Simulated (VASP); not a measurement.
# In4SbAs3 (Amm2) in VASP: relaxation of cell and atoms with PBE

Aim: the relaxation of cell and atoms of In4SbAs3 with PBE.

Everything below comes from runs of VASP 6.6.1. Logs are shortened: lines on timing, memory, paths and dates and some standing lists are left out, and cuts for length are marked.

## Step 1: The cell of the first run

It takes space group Amm2 (No. 38, orthorhombic). Conventional cell: a = 4.290 Å, b = 8.580 Å, c = 12.133 Å, α = 90.00°, β = 90.00°, γ = 90.00°. As (site symmetry mm2) has 4 In at 2.63 Å within 3.5 Å. As (site symmetry m) has 4 In at 2.63 Å within 3.5 Å. Within 3.5 Å of Sb (site symmetry mm2) lie 4 In at 2.63 Å. In (site symmetry mm2) has 4 As at 2.63 Å within 3.5 Å. Within 3.5 Å of In (site symmetry m) lie 3 As at 2.63 Å and 1 Sb at 2.63 Å. In (site symmetry mm2) has 2 As at 2.63 Å and 2 Sb at 2.63 Å within 3.5 Å.

## Step 2: Relaxation of cell and atoms, PBE

Input file INCAR:

```
SYSTEM = In4SbAs3
ALGO = Normal
EDIFF = 1E-6
EDIFFG = -0.005
ENCUT = 600
GGA = PE
IBRION = 2
ISIF = 3
ISMEAR = -1
LASPH = .True.
LCHARG = .False.
LREAL = .False.
LWAVE = .False.
NELM = 60
NSW = 80
PREC = Accurate
SIGMA = 0.02
```

Input file KPOINTS:

```
k-points
0
Gamma
  6 4 4
  0 0 0
```

Input file POSCAR:

```
In4SbAs3
1.0
    4.2897505617      0.0000000000      0.0000000000
    0.0000000000      4.2897505617      6.0666234236
    0.0000000000     -4.2897505617      6.0666234236
As Sb In
3 1 4
Direct
    0.0000000000      0.0000000000      0.0000000000
    0.5000000000      0.0000000000      0.5000000000
    0.5000000000      0.5000000000      0.0000000000
    0.0000000000      0.5000000000      0.5000000000
    0.5000000000      0.8750000000      0.8750000000
    0.0000000000      0.8750000000      0.3750000000
    0.0000000000      0.3750000000      0.8750000000
    0.5000000000      0.3750000000      0.3750000000
```

Potentials or basis: VASP PAW PBE potentials, release 64 (As, Sb, In_d).

Command:

```sh
cat potpaw_PBE.64/As/POTCAR potpaw_PBE.64/Sb/POTCAR potpaw_PBE.64/In_d/POTCAR > POTCAR
mpirun -np 1 vasp_std > vasp.out
```

OUTCAR:

```text
SYSTEM = In4SbAs3
   EDIFF = 1E-6
   EDIFFG = -0.005
   ENCUT = 600
   GGA = PE
   IBRION = 2
   ISIF = 3
   ISMEAR = -1
   LASPH = .True.
   LREAL = .False.
   NELM = 60
   NSW = 80
   PREC = Accurate

 ion  position               nearest neighbor table
   1  0.000  0.000  0.000-   5 2.63   6 2.63   7 2.63   5 2.63
   2  0.500  0.000  0.500-   5 2.63   6 2.63   8 2.63   6 2.63
   3  0.500  0.500  0.000-   5 2.63   7 2.63   8 2.63   7 2.63
   4  0.000  0.500  0.500-   6 2.63   7 2.63   8 2.63   8 2.63
   5  0.500  0.875  0.875-   1 2.63   2 2.63   3 2.63   1 2.63
   6  0.000  0.875  0.375-   1 2.63   2 2.63   4 2.63   2 2.63
   7  0.000  0.375  0.875-   1 2.63   3 2.63   4 2.63   3 2.63
   8  0.500  0.375  0.375-   2 2.63   3 2.63   4 2.63   4 2.63

  LATTYP: Found a base centered orthorhombic cell.
 ALAT       =     8.5795011234
 B/A-ratio  =     1.4142135624
 C/A-ratio  =     0.5000000000

  Lattice vectors:

 A1 = (   0.0000000000,   4.2897505617,  -6.0666234236)
 A2 = (   0.0000000000,   4.2897505617,   6.0666234236)
 A3 = (   4.2897505617,   0.0000000000,   0.0000000000)

Analysis of symmetry for initial positions (statically):
=====================================================================
 Subroutine PRICEL returns:
 Original cell was already a primitive cell.

 Routine SETGRP: Setting up the symmetry group for a
 base centered orthorhombic supercell.

 Subroutine GETGRP returns: Found  4 space group operations
 (whereof  4 operations were pure point group operations)
 out of a pool of  8 trial point group operations.

The static configuration has the point symmetry C_2v.

Analysis of symmetry for dynamics (positions and initial velocities):
=====================================================================
 Subroutine PRICEL returns:
 Original cell was already a primitive cell.

 Routine SETGRP: Setting up the symmetry group for a
 base centered orthorhombic supercell.

 Subroutine GETGRP returns: Found  4 space group operations
 (whereof  4 operations were pure point group operations)
 out of a pool of  8 trial point group operations.

The dynamic configuration has the point symmetry C_2v.

 Subroutine INISYM returns: Found  4 space group operations
 (whereof  4 operations are pure point group operations),
 and found     1 'primitive' translations

----------------------------------------------------------------------------------------

                                     Primitive cell

  volume of cell :     223.2755

  direct lattice vectors                    reciprocal lattice vectors
     4.289750562  0.000000000  0.000000000     0.233113787  0.000000000  0.000000000
     0.000000000  4.289750562  6.066623424     0.000000000  0.116556894  0.082418170
     0.000000000 -4.289750562  6.066623424     0.000000000 -0.116556894  0.082418170

  length of vectors
     4.289750562  7.430065925  7.430065925     0.233113787  0.142752458  0.142752458

  position of ions in fractional coordinates (direct lattice)
     0.000000000  0.000000000  0.000000000
     0.500000000  0.000000000  0.500000000
     0.500000000  0.500000000  0.000000000
     0.000000000  0.500000000  0.500000000
     0.500000000  0.875000000  0.875000000
     0.000000000  0.875000000  0.375000000
     0.000000000  0.375000000  0.875000000
     0.500000000  0.375000000  0.375000000

  ion indices of the primitive-cell ions
   primitive index   ion index
                 1           1
                 2           2
                 3           3
                 4           4
                 5           5
                 6           6
                 7           7
                 8           8

----------------------------------------------------------------------------------------

 KPOINTS: k-points

Automatic generation of k-mesh.
 Grid dimensions read from file:
 generate k-points for:    6    4    4

 Generating k-lattice:

  Cartesian coordinates                     Fractional coordinates (reciprocal lattice)
     0.038852298  0.000000000  0.000000000     0.166666667  0.000000000  0.000000000
     0.000000000  0.029139223  0.020604542     0.000000000  0.250000000  0.000000000
     0.000000000 -0.029139223  0.020604542     0.000000000  0.000000000  0.250000000

  Length of vectors
     0.038852298  0.035688114  0.035688114

  Shift w.r.t. Gamma in fractional coordinates (k-lattice)
     0.000000000  0.000000000  0.000000000

 Subroutine IBZKPT returns following result:
 ===========================================

 Found     28 irreducible k-points:

 Following reciprocal coordinates:
            Coordinates               Weight
  0.000000  0.000000  0.000000      1.000000
  0.166667  0.000000  0.000000      2.000000
  0.333333  0.000000  0.000000      2.000000
  0.500000  0.000000  0.000000      1.000000
  0.000000  0.250000  0.000000      4.000000
  0.166667  0.250000  0.000000      8.000000
[... 16 lines left out ...]
  0.333333 -0.250000  0.250000      4.000000
  0.500000 -0.250000  0.250000      2.000000
 [... further k-points ...]
   k-points           NKPTS =     28   k-points in BZ     NKDIM =     28   number of bands    NBANDS=     43
   number of dos      NEDOS =    301   number of ions     NIONS =      8
   total plane-waves  NPLWV = 129600
   dimension x,y,z NGX =    36 NGY =   60 NGZ =   60
   dimension x,y,z NGXF=    72 NGYF=  120 NGZF=  120
   ions per type =               3   1   4
   NGX,Y,Z   is equivalent  to a cutoff of  13.95, 13.42, 13.42 a.u.
   NGXF,Y,Z  is equivalent  to a cutoff of  27.90, 26.85, 26.85 a.u.
 SYSTEM =  In4SbAs3
   PREC   = accura    normal or accurate (medium, high low for compatibility)
   ISTART =      0    job   : 0-new  1-cont  2-samecut
   ICHARG =      2    charge: 1-file 2-atom 10-const
   ISPIN  =      1    spin polarized calculation?
   LNONCOLLINEAR =      F non collinear calculations
   LSORBIT =      F    spin-orbit coupling
   LASPH  =      T    aspherical Exc in radial PAW
   ENCUT  =  600.0 eV  44.10 Ry    6.64 a.u.   8.57 14.84 14.84*2*pi/ulx,y,z
   NELM   =     60;   NELMIN=  2; NELMDL= -5     # of ELM steps
   EDIFF  = 0.1E-05   stopping-criterion for ELM
   LREAL  =      F    real-space projection
   EDIFFG = -.5E-02   stopping-criterion for IOM
   NSW    =     80    number of steps for IOM
   IBRION =      2    ionic relax: 0-MD 1-quasi-New 2-CG
   NFREE  =      1    steps in history (QN), initial steepest desc. (CG)
   ISIF   =      3    stress and relaxation
   ISYM   =      2    0-nonsym 1-usesym 2-fastsym
   POTIM  = 0.5000    time-step for ionic-motion
   TEBEG  =    0.0;   TEEND  =   0.0 temperature during run
   PSTRESS=    0.0 pullay stress
   NELECT =      72.0000    total number of electrons
   NUPDOWN=      -1.0000    fix difference up-down
   EMIN   =  10.00;   EMAX   =-10.00  energy-range for DOS
   EFERMI =   0.00;   METHOD = LEGACY
   ISMEAR =    -1;   SIGMA  =   0.02  broadening in eV -4-tet -1-fermi 0-gaus
   EFERMI_NEDOS =   21; number of points for ismear=-14 and -15
   IALGO  =     38    algorithm
   IMIX   =      4    mixing-type and parameters
     AMIX     =   0.40;   BMIX     =  1.00
     AMIX_MAG =   1.60;   BMIX_MAG =  1.00
  volume/ion in A,a.u.               =      27.91       188.34
  Fermi-wavevector in a.u.,A,eV,Ry     =   1.122635  2.121473 17.147553  1.260310
  Thomas-Fermi vector in A             =   2.259296
   LORBIT       =      0    0 simple, 1 ext, 2 COOP (PROOUT), +10 PAW based schemes
   GGA     = PE    functional components
   LHFCALC =     F    Hartree Fock is set to
   AEXX    =    0.0000 exact exchange contribution
   IVDW    =     0    specifies the selected vdW correction
   LEPSILON=     F    determine dielectric tensor
   LRPA    =     F    only Hartree local field effects (RPA)
 conjugate gradient relaxation of ions
 non-spin polarized calculation
  energy-cutoff  :      600.00
  volume of cell :      223.28
 maximum number of plane-waves:      7520
 NGX is ok and might be reduce to    36
   NGX = 17   NGY = 29   NGZ = 29

--------------------------------------- Ionic step        1  -------------------------------------------

 number of electron      72.0000011 magnetization

 Free energy of the ion-electron system (eV)
  ---------------------------------------------------
  ext. energy  EPLUGINS =         0.00000000
  ---------------------------------------------------
  free energy    TOTEN  =       -29.21361477 eV

  energy without entropy =      -29.21281914  energy(sigma->0) =      -29.21321696

 E-fermi :   5.1880     XC(G=0):  -9.1796

 val. band max:        5.1848791543   @ k =   0.0000   0.0000   0.0000
 cond. band min:       5.8710214788   @ k =   0.5000   0.5000   0.5000
 fundamental gap:      0.6861423245
 Fermi energy:         5.1879788593

 k-point     1 :       0.0000    0.0000    0.0000
  band No.  band energies     occupation
      1      -9.6248      2.00000
      2      -9.5242      2.00000
      3      -9.5099      2.00000
      4      -9.5017      2.00000
      5      -9.4664      2.00000
      6      -9.4365      2.00000
[... 1214 lines left out ...]
  FREE ENERGIE OF THE ION-ELECTRON SYSTEM (eV)
  ---------------------------------------------------
  free  energy   TOTEN  =       -29.9009876602 eV

  energy  without entropy=      -29.9002730853  energy(sigma->0) =      -29.90063037

[... ionic steps 4 to 9 ...]

--------------------------------------- Ionic step       10  -------------------------------------------

 number of electron      72.0000003 magnetization

------------------------ aborting loop because EDIFF is reached ----------------------------------------

  FORCE on cell =-STRESS in cart. coord.  units (eV):
  Direction    XX          YY          ZZ          XY          YZ          ZX
  --------------------------------------------------------------------------------------
  -------------------------------------------------------------------------------------
  Total       -0.0032319     -0.0018374      0.0061183      0.0000000      0.0000000      0.0000000
  in kB       -0.0206692     -0.0117511      0.0391291      0.0000000      0.0000000      0.0000000
  external PRESSURE =       0.0022363 kB  Pullay stress =       0.0000000 kB
[... 69 lines left out ...]
  energy  without entropy=      -29.9439826982  energy(sigma->0) =      -29.94413584

--------------------------------------- Ionic step       12  -------------------------------------------

 number of electron      72.0000003 magnetization

 Free energy of the ion-electron system (eV)
  ---------------------------------------------------
  ext. energy  EPLUGINS =         0.00000000
  ---------------------------------------------------
  free energy    TOTEN  =       -29.94429575 eV

  energy without entropy =      -29.94399049  energy(sigma->0) =      -29.94414312

 E-fermi :   4.0988     XC(G=0):  -8.6809

 val. band max:        4.0481562084   @ k =   0.0000   0.0000   0.0000
 cond. band min:       4.1433784818   @ k =   0.0000   0.0000   0.0000
 fundamental gap:      0.0952222734
 Fermi energy:         4.0988446546

 k-point     1 :       0.0000    0.0000    0.0000
  band No.  band energies     occupation
      1     -10.4976      2.00000
      2     -10.4597      2.00000
      3     -10.4105      2.00000
      4     -10.3933      2.00000
      5     -10.3685      2.00000
      6     -10.3497      2.00000
[... 1130 lines left out ...]
  FREE ENERGIE OF THE ION-ELECTRON SYSTEM (eV)
  ---------------------------------------------------
  free  energy   TOTEN  =       -29.9442957516 eV

  energy  without entropy=      -29.9439904888  energy(sigma->0) =      -29.94414312

 reached required accuracy - stopping structural energy minimisation
```

Run time: 52 min. Hardware: 1 thread of Oxide Virtual Turin-like, shared host; peak memory 0.52 GiB.

What came out:

* Free energy: -29.9443 eV
* Relaxed volume: 31.32 Å³/atom
* Relaxed cell: a = 4.458 Å, b = 7.720 Å, c = 7.720 Å, α = 70.59°, β = 90.00°, γ = 90.00°
* Space group after relaxing (to 0.1 Å): Amm2 (No. 38)
* Energy gained by relaxing: 91.3 meV/atom
* Ionic steps: 12
* Pressure after relaxing: 0.0 GPa
* Largest force after relaxing: 0.005 eV/Å
* Band gap on the k mesh: 0.10 eV

Forces in eV/Å, atoms in the order of the input:
```
As   0.000  0.000  0.002
As   0.000  0.000  0.001
As   0.000  0.000  0.001
Sb   0.000  0.000 -0.005
In   0.000  0.000  0.001
In   0.000 -0.003 -0.001
In   0.000  0.003 -0.001
In   0.000  0.000  0.000
```

Step by step:
```csv
step,energy change (eV),largest force (eV/Å),pressure (GPa),volume (Å³)
1,0.0000,1.4997,7.22,223.28
2,-0.5922,0.3093,-2.35,266.45
3,-0.6874,0.5738,-0.34,253.05
4,-0.7174,0.3050,-0.14,251.57
5,-0.7290,0.0810,0.13,249.92
6,-0.7303,0.0411,-0.04,250.85
7,-0.7303,0.0404,-0.06,250.93
8,-0.7306,0.0133,-0.02,250.65
9,-0.7307,0.0069,-0.01,250.54
10,-0.7307,0.0062,0.00,250.52
11,-0.7307,0.0071,0.01,250.53
12,-0.7307,0.0050,-0.01,250.58
```

Final structure:
```
As Sb In
1.0
     4.45781    0.00000    0.00000
     0.00000    4.46060    6.30077
     0.00000   -4.46060    6.30077
As Sb In
3 1 4
Direct
  0.00000 0.99989 0.99989
  0.50000 0.99928 0.50057
  0.50000 0.50057 0.99928
  0.00000 0.50075 0.50075
  0.50000 0.87573 0.87573
  0.00000 0.88821 0.36973
  0.00000 0.36973 0.88821
  0.50000 0.36584 0.36584
```

Caveat: semilocal functionals underestimate gaps, and a narrow one can read as zero; spin-orbit coupling is left out, which moves the levels of the heavy elements. A k mesh can miss the band edges.
